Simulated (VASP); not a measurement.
Here is a VASP 6.6.1 calculation.

The input INCAR:

```
SYSTEM = BeRhF2
PREC = Accurate
ENCUT = 520
EDIFF = 1E-6
ISMEAR = 0
SIGMA = 0.1
LREAL = Auto
LASPH = .TRUE.
NELM = 100
ALGO = Normal
ISIF = 2
LWAVE = .FALSE.
LCHARG = .FALSE.
GGA = PE
NBANDS = 76
```

The input KPOINTS:

```
Automatic mesh
0
G
  3 3 3
  0 0 0
```

POSCAR

```
BeRhF2
1.0
    4.9843750000      0.0567000000      0.0143620000
    0.0654720000      5.7325640000      0.0009820000
    0.0134880000      0.0007990000      4.6426510000
F Be Rh
8 4 4
Direct
    0.1841933385      0.1756181636      0.4591678673
    0.8632802934      0.7751728973      1.0610296463
    0.3677610365      0.7368463074      1.0041727524
    0.6795506504      0.2528383112      0.4276317574
   -0.0368254499      0.4926667759      0.2955940665
    0.9831141477      0.5468491348      0.7881905206
    0.4500417253     -0.0291576452      0.7330430682
    0.4548369472      0.9678899044      0.2452107996
    0.1306640139      0.6096613006      0.0624860055
    0.8362663406      0.3889090864      0.5863214000
    0.4366588030      0.1313864892      0.5068685294
    0.6053501004      0.9052570853      0.9780621028
    0.0887690137      0.1326449906      0.9986220894
    0.9048916278      0.8830640662      0.5311255956
    0.4097121858      0.6108706712      0.5032546790
    0.5835701717      0.3661109860      1.0011422879
```

Potentials or basis: VASP PAW PBE potentials, release 64 (F, Be, Rh_pv).

The run is started by

```sh
$ cat potpaw_PBE.64/F/POTCAR potpaw_PBE.64/Be/POTCAR potpaw_PBE.64/Rh_pv/POTCAR > POTCAR
$ mpirun -np 1 vasp_std > vasp.out
```

(1) Estimate the pressure.

(2) Estimate the largest force.

(3) Estimate the band gap on the k mesh.

## Answers

(1) 67.8 GPa.

(2) 7.826 eV/Å.

(3) zero (band 62 reaches 9.36 eV, above the bottom of band 63 at 9.32 eV).

Caveat: the k points lie up to 0.45 Å⁻¹ apart; forces of over 1 eV/Å act on the atoms, so gaps and moduli don't describe the material at rest.

Run time: the PBE single point behind this (16 atoms in its input) needed 4.2 min on one MPI rank of Intel Xeon Platinum 8259CL (Skylake/Cascade Lake). The host was shared with other jobs.
